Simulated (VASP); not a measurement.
**As: single point with PBE**

System: As, a slab with vacuum.

```
CELL_PARAMETERS angstrom
2.57585 0.00000 0.00000
0.00000 2.57585 0.00000
0.00000 0.00000 16.00000
ATOMIC_POSITIONS crystal
As 0.00000 0.00000 0.50000
```

```yaml
Program: VASP 6.6.1
Task: single point
Functional: PBE
Potentials_or_basis: VASP PAW PBE potentials, release 64 (As)
Cutoff: 400 eV
k_mesh: 12 × 12 × 1
Occupations: fermi-dirac, width 0.03 eV
Spin: no spin polarisation
Dipole_correction: yes
Further_INCAR_settings: ALGO = Normal; EDIFF = 1e-06; NBANDS = 8; NELMDL = -8
```

```yaml
Band_gap_on_the_k_mesh: zero (an odd number of electrons rules out a gap without spin polarisation)
```

Levels at points of the mesh, in eV from the Fermi level:
```csv
k point,band 1,band 2,band 3,band 4,band 5
"(0.00, 0.00, 0.00)",-13.81,-3.47,3.64,4.91,5.35
"(0.50, 0.00, 0.00)",-9.82,-5.95,0.05,5.37,8.98
"(0.50, 0.50, 0.00)",-5.40,-2.89,-2.89,3.29,4.28
```

Wall time 26 s on 1 thread of Intel Xeon 8481C (shared host), peak memory 0.18 GiB.

Caveat: an odd number of electrons without spin polarisation forces a metal; a magnetic or distorted state may lie lower.
